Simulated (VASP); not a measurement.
# MgS (I4/mmm) in VASP: single point with PBE

Aim: the single point of MgS with PBE.

Program: VASP 6.6.1. These are calculated values, not measurements. Logs are shortened: lines on timing, memory, paths and dates and some standing lists are left out, and cuts for length are marked.

## 1. The cell of the first run

It takes space group I4/mmm (No. 139, tetragonal). Conventional cell: a = 3.820 Å, b = 3.820 Å, c = 5.132 Å, α = 90.00°, β = 90.00°, γ = 90.00°. Mg (site symmetry 4/mmm) has 6 S at 2.57 to 2.70 Å within 3.4 Å. Within 3.4 Å of S (site symmetry 4/mmm) lie 6 Mg at 2.57 to 2.70 Å.

## 2. Single point, PBE

INCAR

```
SYSTEM = MgS
PREC = Accurate ; ENCUT = 600
EDIFF = 1E-6 ; ISMEAR = 0
SIGMA = 0.02 ; LREAL = .False.
LASPH = .True. ; NELM = 120
ALGO = Normal ; ISIF = 2
LWAVE = .False. ; LCHARG = .False.
GGA = PE ; NBANDS = 16
GGA_COMPAT = .False.
```

KPOINTS

```
regular mesh
0
Gamma
  8 8 6
  0 0 0
```

POSCAR

```
MgS
1.0
    3.8196367561      0.0000000000      0.0000000000
    0.0000000000      3.8196367561      0.0000000000
    0.0000000000      0.0000000000      5.1322327658
Mg S
2 2
Direct
    0.0000000000      0.0000000000      0.0000000000
    0.5000000000      0.5000000000      0.5000000000
    0.5000000000      0.5000000000      0.0000000000
    0.0000000000      0.0000000000      0.5000000000
```

Potentials or basis: VASP PAW PBE potentials, release 64 (Mg, S).

On the command line:

```sh
> cat potpaw_PBE.64/Mg/POTCAR potpaw_PBE.64/S/POTCAR > POTCAR
> mpirun -np 1 vasp_std > vasp.out
```

OUTCAR:

```text
SYSTEM = MgS
   PREC = Accurate
   ENCUT = 600
   EDIFF = 1E-6
   ISMEAR = 0
   LREAL = .False.
   LASPH = .True.
   NELM = 120
   ISIF = 2
   GGA = PE

 ion  position               nearest neighbor table
   1  0.000  0.000  0.000-   4 2.57   4 2.57   3 2.70   3 2.70   3 2.70   3 2.70
   2  0.500  0.500  0.500-   3 2.57   3 2.57   4 2.70   4 2.70   4 2.70   4 2.70
   3  0.500  0.500  0.000-   2 2.57   2 2.57   1 2.70   1 2.70   1 2.70   1 2.70
   4  0.000  0.000  0.500-   1 2.57   1 2.57   2 2.70   2 2.70   2 2.70   2 2.70

  LATTYP: Found a simple tetragonal cell.
 ALAT       =     3.8196367561
 C/A-ratio  =     1.3436441980

  Lattice vectors:

 A1 = (   3.8196367561,   0.0000000000,   0.0000000000)
 A2 = (   0.0000000000,   3.8196367561,   0.0000000000)
 A3 = (   0.0000000000,   0.0000000000,   5.1322327658)

Analysis of symmetry for initial positions (statically):
=====================================================================
 Subroutine PRICEL returns following result:

  LATTYP: Found a body centered tetragonal cell.
 ALAT       =     3.8196367561
 C/A-ratio  =     1.3436441980

  Lattice vectors:

 A1 = (  -1.9098183780,  -1.9098183780,  -2.5661163829)
 A2 = (   1.9098183780,   1.9098183780,  -2.5661163829)
 A3 = (   1.9098183780,  -1.9098183780,   2.5661163829)

   2 primitive cells build up your supercell.

 Routine SETGRP: Setting up the symmetry group for a
 simple tetragonal supercell.

 Subroutine GETGRP returns: Found 16 space group operations
 (whereof 16 operations were pure point group operations)
 out of a pool of 16 trial point group operations.

The static configuration has the point symmetry D_4h.

Analysis of symmetry for dynamics (positions and initial velocities):
=====================================================================
 Subroutine PRICEL returns following result:

  LATTYP: Found a body centered tetragonal cell.
 ALAT       =     3.8196367561
 C/A-ratio  =     1.3436441980

  Lattice vectors:

 A1 = (  -1.9098183780,  -1.9098183780,  -2.5661163829)
 A2 = (   1.9098183780,   1.9098183780,  -2.5661163829)
 A3 = (   1.9098183780,  -1.9098183780,   2.5661163829)

   2 primitive cells build up your supercell.

 Routine SETGRP: Setting up the symmetry group for a
 simple tetragonal supercell.

 Subroutine GETGRP returns: Found 16 space group operations
 (whereof 16 operations were pure point group operations)
 out of a pool of 16 trial point group operations.

The dynamic configuration has the point symmetry D_4h.

 Subroutine INISYM returns: Found 16 space group operations
 (whereof 16 operations are pure point group operations),
 and found     2 'primitive' translations

----------------------------------------------------------------------------------------

                                     Primitive cell

  volume of cell :      37.4387

  direct lattice vectors                    reciprocal lattice vectors
    -1.909818378 -1.909818378 -2.566116383     0.000000000 -0.261805000 -0.194846969
     1.909818378  1.909818378 -2.566116383     0.261805000  0.000000000 -0.194846969
     1.909818378 -1.909818378  2.566116383     0.261805000 -0.261805000  0.000000000

  length of vectors
     3.725555766  3.725555766  3.725555766     0.326354408  0.326354408  0.370248181

  position of ions in fractional coordinates (direct lattice)
     0.000000000  0.000000000  0.000000000
     0.500000000  0.500000000  0.000000000

  ion indices of the primitive-cell ions
   primitive index   ion index
                 1           1
                 2           4

----------------------------------------------------------------------------------------

 KPOINTS: regular mesh

Automatic generation of k-mesh.
 Grid dimensions read from file:
 generate k-points for:    8    8    6

 Generating k-lattice:

  Cartesian coordinates                     Fractional coordinates (reciprocal lattice)
     0.032725625  0.000000000  0.000000000     0.125000000  0.000000000  0.000000000
     0.000000000  0.032725625  0.000000000     0.000000000  0.125000000  0.000000000
     0.000000000  0.000000000  0.032474495     0.000000000  0.000000000  0.166666667

  Length of vectors
     0.032725625  0.032725625  0.032474495

  Shift w.r.t. Gamma in fractional coordinates (k-lattice)
     0.000000000  0.000000000  0.000000000

 Subroutine IBZKPT returns following result:
 ===========================================

 Found     60 irreducible k-points:

 Following reciprocal coordinates:
            Coordinates               Weight
  0.000000  0.000000  0.000000      1.000000
  0.125000  0.000000  0.000000      4.000000
  0.250000  0.000000  0.000000      4.000000
  0.375000  0.000000  0.000000      4.000000
  0.500000  0.000000  0.000000      2.000000
  0.125000  0.125000  0.000000      4.000000
[... 16 lines left out ...]
  0.375000  0.125000  0.166667     16.000000
  0.500000  0.125000  0.166667      8.000000
 [... further k-points ...]
   k-points           NKPTS =     60   k-points in BZ     NKDIM =     60   number of bands    NBANDS=     16
   number of dos      NEDOS =    301   number of ions     NIONS =      4
   total plane-waves  NPLWV =  43008
   dimension x,y,z NGX =    32 NGY =   32 NGZ =   42
   dimension x,y,z NGXF=    64 NGYF=   64 NGZF=   84
   ions per type =               2   2
   NGX,Y,Z   is equivalent  to a cutoff of  13.93, 13.93, 13.60 a.u.
   NGXF,Y,Z  is equivalent  to a cutoff of  27.86, 27.86, 27.21 a.u.
 SYSTEM =  MgS
   PREC   = accura    normal or accurate (medium, high low for compatibility)
   ISTART =      0    job   : 0-new  1-cont  2-samecut
   ICHARG =      2    charge: 1-file 2-atom 10-const
   ISPIN  =      1    spin polarized calculation?
   LNONCOLLINEAR =      F non collinear calculations
   LSORBIT =      F    spin-orbit coupling
   LASPH  =      T    aspherical Exc in radial PAW
   ENCUT  =  600.0 eV  44.10 Ry    6.64 a.u.   7.63  7.63 10.25*2*pi/ulx,y,z
   NELM   =    120;   NELMIN=  2; NELMDL= -5     # of ELM steps
   EDIFF  = 0.1E-05   stopping-criterion for ELM
   LREAL  =      F    real-space projection
   EDIFFG = 0.1E-04   stopping-criterion for IOM
   NSW    =      0    number of steps for IOM
   IBRION =     -1    ionic relax: 0-MD 1-quasi-New 2-CG
   NFREE  =      0    steps in history (QN), initial steepest desc. (CG)
   ISIF   =      2    stress and relaxation
   ISYM   =      2    0-nonsym 1-usesym 2-fastsym
   POTIM  = 0.5000    time-step for ionic-motion
   TEBEG  =    0.0;   TEEND  =   0.0 temperature during run
   PSTRESS=    0.0 pullay stress
   NELECT =      16.0000    total number of electrons
   NUPDOWN=      -1.0000    fix difference up-down
   EMIN   =  10.00;   EMAX   =-10.00  energy-range for DOS
   EFERMI =   0.00;   METHOD = LEGACY
   ISMEAR =     0;   SIGMA  =   0.02  broadening in eV -4-tet -1-fermi 0-gaus
   EFERMI_NEDOS =   21; number of points for ismear=-14 and -15
   IALGO  =     38    algorithm
   IMIX   =      4    mixing-type and parameters
     AMIX     =   0.40;   BMIX     =  1.00
     AMIX_MAG =   1.60;   BMIX_MAG =  1.00
  volume/ion in A,a.u.               =      18.72       126.32
  Fermi-wavevector in a.u.,A,eV,Ry     =   0.978734  1.849539 13.033296  0.957920
  Thomas-Fermi vector in A             =   2.109533
   LORBIT       =      0    0 simple, 1 ext, 2 COOP (PROOUT), +10 PAW based schemes
   GGA     = PE    functional components
   LHFCALC =     F    Hartree Fock is set to
   AEXX    =    0.0000 exact exchange contribution
   IVDW    =     0    specifies the selected vdW correction
   LEPSILON=     F    determine dielectric tensor
   LRPA    =     F    only Hartree local field effects (RPA)
 non-spin polarized calculation
 Gauss-broadening in eV      SIGMA  =   0.02
  energy-cutoff  :      600.00
  volume of cell :       74.88
 maximum number of plane-waves:      2532
 NGX is ok and might be reduce to    32

 number of electron      16.0000000 magnetization

 Free energy of the ion-electron system (eV)
  ---------------------------------------------------
  ext. energy  EPLUGINS =         0.00000000
  ---------------------------------------------------
  free energy    TOTEN  =       -16.93628679 eV

  energy without entropy =      -16.93628679  energy(sigma->0) =      -16.93628679

 E-fermi :   3.4145     XC(G=0):  -9.4349

 val. band max:        3.2710068193   @ k =   0.0000   0.0000   0.0000
 cond. band min:       5.7134289890   @ k =   0.0000   0.0000   0.0000
 fundamental gap:      2.4424221697
 Fermi energy:         3.4145070394

 k-point     1 :       0.0000    0.0000    0.0000
  band No.  band energies     occupation
      1      -9.1443      2.00000
      2      -7.5574      2.00000
      3      -0.6572      2.00000
      4       1.5090      2.00000
      5       1.5090      2.00000
      6       3.0292      2.00000
[... 8 lines left out ...]
     15      13.1338      0.00000
     16      13.7767      0.00000

 k-point     2 :       0.1250    0.0000    0.0000
  band No.  band energies     occupation
      1      -9.0564      2.00000
      2      -7.5633      2.00000
      3      -0.5442      2.00000
      4       1.0524      2.00000
      5       1.5903      2.00000
      6       2.6222      2.00000
[... 8 lines left out ...]
     15      12.3194      0.00000
     16      13.3365      0.00000

 k-point     3 :       0.2500    0.0000    0.0000
  band No.  band energies     occupation
      1      -8.8081      2.00000
      2      -7.6114      2.00000
      3      -0.2120      2.00000
      4       0.2842      2.00000
      5       1.4863      2.00000
      6       1.8225      2.00000
[... 8 lines left out ...]
     15      11.6327      0.00000
     16      12.6397      0.00000

 k-point     4 :       0.3750    0.0000    0.0000
  band No.  band energies     occupation
      1      -8.4494      2.00000
      2      -7.7692      2.00000
      3      -0.1700      2.00000
      4       0.3161      2.00000
      5       0.5026      2.00000
      6       1.7314      2.00000
[... 8 lines left out ...]
     15      11.5698      0.00000
     16      11.9873      0.00000

 k-point     5 :       0.5000    0.0000    0.0000
  band No.  band energies     occupation
      1      -8.0680      2.00000
      2      -8.0680      2.00000
      3      -0.0933      2.00000
      4      -0.0933      2.00000
      5       0.9922      2.00000
      6       0.9922      2.00000
[... 8 lines left out ...]
     15      11.0918      0.00000
     16      11.0918      0.00000

 k-point     6 :       0.1250    0.1250    0.0000
  band No.  band energies     occupation
      1      -8.9708      2.00000
      2      -7.5661      2.00000
      3      -0.4330      2.00000
      4       1.0261      2.00000
      5       1.2555      2.00000
      6       2.2807      2.00000
[... 8 lines left out ...]
     15      11.9940      0.00000
     16      12.9662      0.00000
[... 267 lines left out ...]
 k-point    21 :       0.1250    0.1250    0.1667
  band No.  band energies     occupation
      1      -8.8878      2.00000
      2      -7.6726      2.00000
      3      -0.4237      2.00000
      4       1.1248      2.00000
      5       1.4976      2.00000
      6       1.6652      2.00000
[... 8 lines left out ...]
     15      12.0751      0.00000
     16      12.1333      0.00000

 k-point    22 :       0.2500    0.1250    0.1667
  band No.  band energies     occupation
      1      -8.6567      2.00000
      2      -7.6788      2.00000
      3      -0.4145      2.00000
      4       0.7310      2.00000
      5       0.8566      2.00000
      6       1.6665      2.00000
[... 8 lines left out ...]
     15      11.9101      0.00000
     16      12.8658      0.00000

 k-point    23 :       0.3750    0.1250    0.1667
  band No.  band energies     occupation
      1      -8.3311      2.00000
      2      -7.7721      2.00000
      3      -0.5929      2.00000
      4       0.0157      2.00000
      5       0.9165      2.00000
      6       1.9968      2.00000
[... 8 lines left out ...]
     15      11.7266      0.00000
     16      11.9104      0.00000

 k-point    24 :       0.5000    0.1250    0.1667
  band No.  band energies     occupation
      1      -8.0026      2.00000
      2      -8.0026      2.00000
      3      -0.5098      2.00000
      4      -0.5098      2.00000
      5       1.4692      2.00000
      6       1.4692      2.00000
[... 8 lines left out ...]
     15      11.6927      0.00000
     16      11.6927      0.00000

 [... further k-points ...]

------------------------ aborting loop because EDIFF is reached ----------------------------------------

  FORCE on cell =-STRESS in cart. coord.  units (eV):
  Direction    XX          YY          ZZ          XY          YZ          ZX
  --------------------------------------------------------------------------------------
  -------------------------------------------------------------------------------------
  Total       -2.0306059     -2.0306059     -0.1140879      0.0000000      0.0000000      0.0000000
  in kB      -43.4495970    -43.4495970     -2.4411798      0.0000000      0.0000000      0.0000000
  external PRESSURE =     -29.7801246 kB  Pullay stress =       0.0000000 kB

 VOLUME and BASIS-vectors are now :
 -----------------------------------------------------------------------------
  energy-cutoff  :      600.00
  volume of cell :       74.88
      direct lattice vectors                 reciprocal lattice vectors
     3.819636756  0.000000000  0.000000000     0.261805000  0.000000000  0.000000000
     0.000000000  3.819636756  0.000000000     0.000000000  0.261805000  0.000000000
     0.000000000  0.000000000  5.132232766     0.000000000  0.000000000  0.194846969

 POSITION                                       TOTAL-FORCE (eV/Angst)
 -----------------------------------------------------------------------------------
      0.00000      0.00000      0.00000        -0.000000     -0.000000     -0.000000
      1.90982      1.90982      2.56612         0.000000      0.000000     -0.000000
      1.90982      1.90982      0.00000        -0.000000     -0.000000      0.000000
      0.00000      0.00000      2.56612        -0.000000     -0.000000     -0.000000
 -----------------------------------------------------------------------------------
    total drift:                                0.000000     -0.000000     -0.000000

  FREE ENERGIE OF THE ION-ELECTRON SYSTEM (eV)
  ---------------------------------------------------
  free  energy   TOTEN  =       -16.9362867875 eV

  energy  without entropy=      -16.9362867875  energy(sigma->0) =      -16.93628679
```

It took 66 s on 1 thread of Intel Xeon 8481C, shared host; peak memory 0.24 GiB.

Results:

- Free energy: -16.9363 eV
- Pressure: -3.0 GPa
- Band gap on the k mesh: 2.44 eV

Stress tensor (GPa, compression positive):
```
-4.34  0.00  0.00
 0.00 -4.34  0.00
 0.00  0.00 -0.24
```
